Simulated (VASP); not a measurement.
# Si4Ru (P-3m1) in VASP: relaxation of cell and atoms with PBE

Aim: the relaxation of cell and atoms of Si4Ru with PBE.

Program: VASP 6.6.1. These are calculated values, not measurements. Logs are shortened: lines on timing, memory, paths and dates and some standing lists are left out, and cuts for length are marked.

**1. The cell of the first run**

It takes space group P-3m1 (No. 164, trigonal). The conventional cell has a = 2.878 Å, b = 2.878 Å, c = 9.255 Å, α = 90.00°, β = 90.00°, γ = 120.00°. Si (site symmetry 3m) has 3 Ru at 2.07 Å and 12 Si at 2.79 to 2.99 Å within 3.0 Å. Within 3.7 Å of Si (site symmetry 3m) lie 12 Si at 2.79 to 2.88 Å. Ru (site symmetry -3m) has 6 Si at 2.07 Å within 2.7 Å.

The cell was generated, and may not be a known phase.

**2. Relaxation of cell and atoms, PBE**

INCAR reads:

```
  ALGO = Normal
  EDIFF = 1E-7
  EDIFFG = -0.08
  ENCUT = 500
  GGA = PE
  GGA_COMPAT = False
  IBRION = 2
  ISIF = 3
  ISMEAR = 0
  LASPH = True
  LCHARG = False
  LREAL = False
  LWAVE = False
  NELM = 120
  NELMIN = 4
  NSW = 36
  PREC = Accurate
  SIGMA = 0.2
```

KPOINTS reads:

```
k-points
0
Gamma
  6 6 2
```

POSCAR reads:

```
Si4Ru
1.0
    2.8782522700      0.0000000000      0.0000000000
   -1.4391261300      2.4926395800      0.0000000000
    0.0000000000      0.0000000000      9.2549665800
Si Ru
4 1
Direct
    0.3333333300      0.6666666700      0.8658552800
    0.3333333300      0.6666666700      0.3767953500
    0.6666666700      0.3333333300      0.1341447200
    0.6666666700      0.3333333300      0.6232046500
    0.0000000000      0.0000000000      0.0000000000
```

Potentials or basis: VASP PAW PBE potentials, release 64 (Si, Ru_pv).

On the command line:

```console
$ cat potpaw_PBE.64/Si/POTCAR potpaw_PBE.64/Ru_pv/POTCAR > POTCAR
$ mpirun -np 1 vasp_std > vasp.out
```

OUTCAR:

```text
EDIFF = 1E-7
   EDIFFG = -0.08
   ENCUT = 500
   GGA = PE
   IBRION = 2
   ISIF = 3
   ISMEAR = 0
   LASPH = True
   LREAL = False
   NELM = 120
   NELMIN = 4
   NSW = 36
   PREC = Accurate

 ion  position               nearest neighbor table
   1  0.333  0.667  0.866-   5 2.07   5 2.07   5 2.07   4 2.79   4 2.79   4 2.79   3 2.99   3 2.99
                             3 2.99
   2  0.333  0.667  0.377-   3 2.79   3 2.79   3 2.79   4 2.82   4 2.82   4 2.82
   3  0.667  0.333  0.134-   5 2.07   5 2.07   5 2.07   2 2.79   2 2.79   2 2.79   1 2.99   1 2.99
                             1 2.99
   4  0.667  0.333  0.623-   1 2.79   1 2.79   1 2.79   2 2.82   2 2.82   2 2.82
   5  0.000  0.000  0.000-   1 2.07   3 2.07   1 2.07   3 2.07   3 2.07   1 2.07

  LATTYP: Found a hexagonal cell.
 ALAT       =     2.8782522700
 C/A-ratio  =     3.2154813796

  Lattice vectors:

 A1 = (   2.8782522700,   0.0000000000,   0.0000000000)
 A2 = (  -1.4391261300,   2.4926395800,   0.0000000000)
 A3 = (   0.0000000000,   0.0000000000,   9.2549665800)

Analysis of symmetry for initial positions (statically):
=====================================================================
 Subroutine PRICEL returns:
 Original cell was already a primitive cell.

 Routine SETGRP: Setting up the symmetry group for a
 hexagonal supercell.

 Subroutine GETGRP returns: Found 12 space group operations
 (whereof 12 operations were pure point group operations)
 out of a pool of 24 trial point group operations.

The static configuration has the point symmetry D_3d.

Analysis of symmetry for dynamics (positions and initial velocities):
=====================================================================
 Subroutine PRICEL returns:
 Original cell was already a primitive cell.

 Routine SETGRP: Setting up the symmetry group for a
 hexagonal supercell.

 Subroutine GETGRP returns: Found 12 space group operations
 (whereof 12 operations were pure point group operations)
 out of a pool of 24 trial point group operations.

The dynamic configuration has the point symmetry D_3d.

 Subroutine INISYM returns: Found 12 space group operations
 (whereof 12 operations are pure point group operations),
 and found     1 'primitive' translations

----------------------------------------------------------------------------------------

                                     Primitive cell

  volume of cell :      66.3993

  direct lattice vectors                    reciprocal lattice vectors
     2.878252270  0.000000000  0.000000000     0.347433062  0.200590572  0.000000000
    -1.439126130  2.492639580  0.000000000     0.000000000  0.401181145  0.000000000
     0.000000000  0.000000000  9.254966580     0.000000000  0.000000000  0.108050093

  length of vectors
     2.878252270  2.878252264  9.254966580     0.401181144  0.401181145  0.108050093

  position of ions in fractional coordinates (direct lattice)
     0.333333330  0.666666670  0.865855280
     0.333333330  0.666666670  0.376795350
     0.666666670  0.333333330  0.134144720
     0.666666670  0.333333330  0.623204650
     0.000000000  0.000000000  0.000000000

  ion indices of the primitive-cell ions
   primitive index   ion index
                 1           1
                 2           2
                 3           3
                 4           4
                 5           5

----------------------------------------------------------------------------------------

 KPOINTS: k-points

Automatic generation of k-mesh.
 Grid dimensions read from file:
 generate k-points for:    6    6    2

 Generating k-lattice:

  Cartesian coordinates                     Fractional coordinates (reciprocal lattice)
     0.057905510  0.033431762  0.000000000     0.166666667  0.000000000  0.000000000
     0.000000000  0.066863524  0.000000000     0.000000000  0.166666667  0.000000000
     0.000000000  0.000000000  0.054025047     0.000000000  0.000000000  0.500000000

  Length of vectors
     0.066863524  0.066863524  0.054025047

  Shift w.r.t. Gamma in fractional coordinates (k-lattice)
     0.000000000  0.000000000  0.000000000

 Subroutine IBZKPT returns following result:
 ===========================================

 Found     14 irreducible k-points:

 Following reciprocal coordinates:
            Coordinates               Weight
  0.000000  0.000000  0.000000      1.000000
  0.166667  0.000000  0.000000      6.000000
  0.333333  0.000000  0.000000      6.000000
  0.500000  0.000000  0.000000      3.000000
  0.166667  0.166667  0.000000      6.000000
  0.333333  0.166667  0.000000     12.000000
  0.333333  0.333333  0.000000      2.000000
  0.000000  0.000000  0.500000      1.000000
  0.166667  0.000000  0.500000      6.000000
  0.333333  0.000000  0.500000      6.000000
  0.500000  0.000000  0.500000      3.000000
  0.166667  0.166667  0.500000      6.000000
  0.333333  0.166667  0.500000     12.000000
  0.333333  0.333333  0.500000      2.000000
   k-points           NKPTS =     14   k-points in BZ     NKDIM =     14   number of bands    NBANDS=     19
   number of dos      NEDOS =    301   number of ions     NIONS =      5
   total plane-waves  NPLWV =  40320
   dimension x,y,z NGX =    24 NGY =   24 NGZ =   70
   dimension x,y,z NGXF=    48 NGYF=   48 NGZF=  140
   ions per type =               4   1
   NGX,Y,Z   is equivalent  to a cutoff of  13.86, 13.86, 12.57 a.u.
   NGXF,Y,Z  is equivalent  to a cutoff of  27.72, 27.72, 25.15 a.u.
 SYSTEM =  unknown system
   PREC   = accura    normal or accurate (medium, high low for compatibility)
   ISTART =      0    job   : 0-new  1-cont  2-samecut
   ICHARG =      2    charge: 1-file 2-atom 10-const
   ISPIN  =      1    spin polarized calculation?
   LNONCOLLINEAR =      F non collinear calculations
   LSORBIT =      F    spin-orbit coupling
   LASPH  =      T    aspherical Exc in radial PAW
   ENCUT  =  500.0 eV  36.75 Ry    6.06 a.u.   5.25  5.25 16.87*2*pi/ulx,y,z
   NELM   =    120;   NELMIN=  4; NELMDL= -5     # of ELM steps
   EDIFF  = 0.1E-06   stopping-criterion for ELM
   LREAL  =      F    real-space projection
   EDIFFG = -.8E-01   stopping-criterion for IOM
   NSW    =     36    number of steps for IOM
   IBRION =      2    ionic relax: 0-MD 1-quasi-New 2-CG
   NFREE  =      1    steps in history (QN), initial steepest desc. (CG)
   ISIF   =      3    stress and relaxation
   ISYM   =      2    0-nonsym 1-usesym 2-fastsym
   POTIM  = 0.5000    time-step for ionic-motion
   TEBEG  =    0.0;   TEEND  =   0.0 temperature during run
   PSTRESS=    0.0 pullay stress
   NELECT =      30.0000    total number of electrons
   NUPDOWN=      -1.0000    fix difference up-down
   EMIN   =  10.00;   EMAX   =-10.00  energy-range for DOS
   EFERMI =   0.00;   METHOD = LEGACY
   ISMEAR =     0;   SIGMA  =   0.20  broadening in eV -4-tet -1-fermi 0-gaus
   EFERMI_NEDOS =   21; number of points for ismear=-14 and -15
   IALGO  =     38    algorithm
   IMIX   =      4    mixing-type and parameters
     AMIX     =   0.40;   BMIX     =  1.00
     AMIX_MAG =   1.60;   BMIX_MAG =  1.00
  volume/ion in A,a.u.               =      13.28        89.62
  Fermi-wavevector in a.u.,A,eV,Ry     =   1.256206  2.373885 21.470720  1.578053
  Thomas-Fermi vector in A             =   2.389925
   LORBIT       =      0    0 simple, 1 ext, 2 COOP (PROOUT), +10 PAW based schemes
   GGA     = PE    functional components
   LHFCALC =     F    Hartree Fock is set to
   AEXX    =    0.0000 exact exchange contribution
   IVDW    =     0    specifies the selected vdW correction
   LEPSILON=     F    determine dielectric tensor
   LRPA    =     F    only Hartree local field effects (RPA)
 conjugate gradient relaxation of ions
 non-spin polarized calculation
 Gauss-broadening in eV      SIGMA  =   0.20
  energy-cutoff  :      500.00
  volume of cell :       66.40
 maximum number of plane-waves:      1704
 NGX is ok and might be reduce to    24

--------------------------------------- Ionic step        1  -------------------------------------------

 number of electron      30.0000000 magnetization

 Free energy of the ion-electron system (eV)
  ---------------------------------------------------
  ext. energy  EPLUGINS =         0.00000000
  ---------------------------------------------------
  free energy    TOTEN  =       -24.05487015 eV

  energy without entropy =      -23.99556832  energy(sigma->0) =      -24.02521924

------------------------ aborting loop because EDIFF is reached ----------------------------------------

  FORCE on cell =-STRESS in cart. coord.  units (eV):
  Direction    XX          YY          ZZ          XY          YZ          ZX
  --------------------------------------------------------------------------------------
  -------------------------------------------------------------------------------------
  Total       25.2706081     25.2706080     28.7400590      0.0000001     -0.0000000     -0.0000000
  in kB      609.7658216    609.7658195    693.4817551      0.0000012     -0.0000000     -0.0000000
  external PRESSURE =     637.6711320 kB  Pullay stress =       0.0000000 kB
[... 24 lines left out ...]
  energy  without entropy=      -23.9955683247  energy(sigma->0) =      -24.02521924

--------------------------------------- Ionic step        2  -------------------------------------------

 number of electron      30.0000005 magnetization

 E-fermi :   3.7318     XC(G=0):  -9.1560

 val. band max:        3.7267202968   @ k =   0.3333   0.0000   0.5000
 cond. band min:       3.7485551199   @ k =   0.3333   0.1667   0.0000
 fundamental gap:      0.0218348232
 Fermi energy:         3.7317730606

 k-point     1 :       0.0000    0.0000    0.0000
  band No.  band energies     occupation
      1     -38.1174      2.00000
      2     -38.1174      2.00000
      3     -38.0014      2.00000
      4      -5.9477      2.00000
      5      -5.4909      2.00000
      6      -3.4665      2.00000
[... 11 lines left out ...]
     18       6.8148      0.00000
     19       6.8148      0.00000
[... 355 lines left out ...]
  FREE ENERGIE OF THE ION-ELECTRON SYSTEM (eV)
  ---------------------------------------------------
  free  energy   TOTEN  =       -29.4447981393 eV

  energy  without entropy=      -29.3872259805  energy(sigma->0) =      -29.41601206

 E-fermi :   9.4657     XC(G=0): -11.3280

 val. band max:        9.4648387084   @ k =   0.1667   0.1667   0.5000
 cond. band min:       9.5193037636   @ k =   0.1667   0.1667   0.5000
 fundamental gap:      0.0544650551
 Fermi energy:         9.4656925215

 k-point     1 :       0.0000    0.0000    0.0000
  band No.  band energies     occupation
      1     -33.4695      2.00000
      2     -33.2556      2.00000
      3     -33.2556      2.00000
      4      -3.4157      2.00000
      5      -2.3832      2.00000
      6      -1.1417      2.00000
[... 11 lines left out ...]
     18      15.3060      0.00000
     19      15.3060      0.00000
[... 269 lines left out ...]
      3     -33.4182      2.00000
      4       2.3324      2.00000
      5       2.3324      2.00000
      6       3.3591      2.00000
[... 11 lines left out ...]
     18       9.9818      0.00026
     19       9.9818      0.00026

[... ionic steps 4 to 16 ...]

--------------------------------------- Ionic step       17  -------------------------------------------

 number of electron      30.0000001 magnetization

------------------------ aborting loop because EDIFF is reached ----------------------------------------

  FORCE on cell =-STRESS in cart. coord.  units (eV):
  Direction    XX          YY          ZZ          XY          YZ          ZX
  --------------------------------------------------------------------------------------
  -------------------------------------------------------------------------------------
  Total       -0.1493362     -0.1493362     -0.3725880     -0.0000000      0.0000000      0.0000000
  in kB       -3.3586371     -3.3586371     -8.3796688     -0.0000000      0.0000000      0.0000000
  external PRESSURE =      -5.0323143 kB  Pullay stress =       0.0000000 kB
[... 63 lines left out ...]
  energy  without entropy=      -30.6355468723  energy(sigma->0) =      -30.64598394

--------------------------------------- Ionic step       19  -------------------------------------------

 number of electron      30.0000000 magnetization

 Free energy of the ion-electron system (eV)
  ---------------------------------------------------
  ext. energy  EPLUGINS =         0.00000000
  ---------------------------------------------------
  free energy    TOTEN  =       -30.66071923 eV

  energy without entropy =      -30.64106604  energy(sigma->0) =      -30.65089264

 E-fermi :  10.4632     XC(G=0): -11.7180

 val. band max:       10.3139007531   @ k =   0.1667   0.1667   0.5000
 cond. band min:      10.5176052391   @ k =   0.1667   0.1667   0.5000
 fundamental gap:      0.2037044860
 Fermi energy:        10.4632419750

 k-point     1 :       0.0000    0.0000    0.0000
  band No.  band energies     occupation
      1     -32.2223      2.00000
      2     -32.0052      2.00000
      3     -32.0052      2.00000
      4      -3.4236      2.00000
      5      -1.7309      2.00000
      6      -0.5061      2.00000
[... 11 lines left out ...]
     18      16.3322      0.00000
     19      16.3322      0.00000
[... 316 lines left out ...]
  FREE ENERGIE OF THE ION-ELECTRON SYSTEM (eV)
  ---------------------------------------------------
  free  energy   TOTEN  =       -30.6607192340 eV

  energy  without entropy=      -30.6410660416  energy(sigma->0) =      -30.65089264

 reached required accuracy - stopping structural energy minimisation
```

It took 5.2 min on 1 thread of Intel Xeon 8481C, shared host; peak memory 0.21 GiB.

What came out:

* Free energy: -30.6607 eV
* Relaxed volume: 14.24 Å³/atom
* Relaxed cell: a = 2.977 Å, b = 2.977 Å, c = 9.274 Å, α = 90.00°, β = 90.00°, γ = 120.00°
* Space group after relaxing (to 0.1 Å): P-3m1 (No. 164)
* Energy gained by relaxing: 1321.2 meV/atom
* Ionic steps: 19
* Pressure after relaxing: -0.1 GPa
* Largest force after relaxing: 0.043 eV/Å
* Band gap on the k mesh: zero (bands 15 and 16 overlap by 6.41 eV)

Forces in eV/Å, atoms in the order of the input:
```
Si   0.000  0.000 -0.019
Si   0.000  0.000 -0.043
Si   0.000  0.000  0.019
Si   0.000  0.000  0.043
Ru   0.000  0.000  0.000
```

Stress tensor (GPa, compression positive):
```
-0.13  0.00  0.00
 0.00 -0.13  0.00
 0.00  0.00 -0.06
```

Step by step:
| step | energy change (eV) | largest force (eV/Å) | pressure (GPa) | volume (Å³) |
| --- | --- | --- | --- | --- |
| 1 | 0.0000 | 12.5580 | 63.77 | 66.40 |
| 2 | 1.0108 | 1.0329 | -20.54 | 131.21 |
| 3 | -5.3899 | 0.4214 | -13.45 | 87.76 |
| 4 | -5.5595 | 1.0192 | -9.88 | 84.86 |
| 5 | -5.6134 | 1.7846 | -5.15 | 81.88 |
| 6 | -5.6146 | 1.6906 | -5.75 | 82.21 |
| 7 | -6.0518 | 1.2718 | -3.63 | 77.35 |
| 8 | -6.3211 | 0.8723 | 2.61 | 70.39 |
| 9 | -6.4303 | 0.6025 | -1.05 | 71.26 |
| 10 | -6.4553 | 0.5653 | -3.23 | 71.88 |
| 11 | -6.5499 | 0.3166 | -0.52 | 70.53 |
| 12 | -6.5288 | 0.8921 | 4.66 | 68.89 |
| 13 | -6.5730 | 0.2434 | 1.04 | 69.96 |
| 14 | -6.5746 | 0.2348 | 1.69 | 69.75 |
| 15 | -6.5898 | 0.4272 | 1.23 | 70.43 |
| 16 | -6.5899 | 0.4142 | 1.26 | 70.38 |
| 17 | -6.6009 | 0.2188 | -0.50 | 71.24 |
| 18 | -6.6016 | 0.1646 | -1.02 | 71.50 |
| 19 | -6.6058 | 0.0428 | -0.11 | 71.19 |

Final structure:
```xyz
5
Lattice="2.9773 0.0000 0.0000 -1.4886 2.5784 0.0000 0.0000 0.0000 9.2737" Properties=species:S:1:pos:R:3 pbc="T T T"
Si    0.0000    1.7189    7.5069
Si    0.0000    1.7189    3.7025
Si    1.4886    0.8595    1.7669
Si    1.4886    0.8595    5.5713
Ru    0.0000    0.0000    0.0000
```

Levels at points of the mesh, in eV from the Fermi level:
```tsv
k point	band 13	band 14	band 15	band 16	band 17	band 18
(0.00, 0.00, 0.00)	-1.17	1.47	4.76	4.76	4.94	5.87
(0.50, 0.00, 0.00)	-1.54	-0.66	-0.24	0.61	0.88	2.25
(0.00, 0.00, 0.50)	-1.17	0.55	4.66	4.66	6.03	6.29
(0.50, 0.00, 0.50)	-2.42	-2.37	0.61	1.14	2.11	2.12
```

Caveat: the k points lie up to 0.41 Å⁻¹ apart in the final cell, too coarse for converged energies and pressures of a metal; the relaxation stopped at a loose force limit of 0.08 eV/Å, so its end isn't a converged minimum.

The gap in the log of VASP goes by the Fermi energy; the results here count the filled bands.